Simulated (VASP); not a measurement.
Input of a VASP 6.6.1 run:

Contents of INCAR:

```
ALGO = Normal ; EDIFF = 1E-6
ENCUT = 840 ; GGA = CA
GGA_COMPAT = False ; ISIF = 2
ISMEAR = -1 ; LASPH = True
LCHARG = False ; LREAL = False
LWAVE = False ; NBANDS = 15
NELM = 120 ; PREC = Accurate
SIGMA = 0.02
```

The input KPOINTS:

```
k-points
0
Gamma
  6 6 6
```

The input POSCAR:

```
MgO
1.0
    2.9380209034      0.0000000000      0.0000000000
   -1.4690104517      2.5444007392      0.0000000000
    0.0000000000      0.0000000000      2.6796800000
Mg O
1 1
Direct
    0.0000000000      0.0000000000      0.0000000000
    0.3333333333      0.6666666667      0.5000000000
```

Potentials or basis: VASP PAW LDA potentials, release 64 (Mg_sv, O).

Run with:

```sh
$ cat potpaw_LDA.64/Mg_sv/POTCAR potpaw_LDA.64/O/POTCAR > POTCAR
$ mpirun -np 1 vasp_std > vasp.out
```

Q: Estimate the pressure.

A: -9.0 GPa.

Q: What does it give for the band gap on the k mesh?

A: 2.96 eV (least direct gap 3.36 eV).

Stress tensor (GPa, compression positive):
```
-8.67  0.00  0.00
 0.00 -8.67  0.00
 0.00  0.00 -9.77
```

Caveat: the cell stands under tension. A k mesh can miss the band edges.

The LDA single point behind this (2 atoms in its input) needed 18 s on one MPI rank of Intel Xeon Platinum 8259CL (Skylake/Cascade Lake). The host was shared with other jobs, which can slow a run.
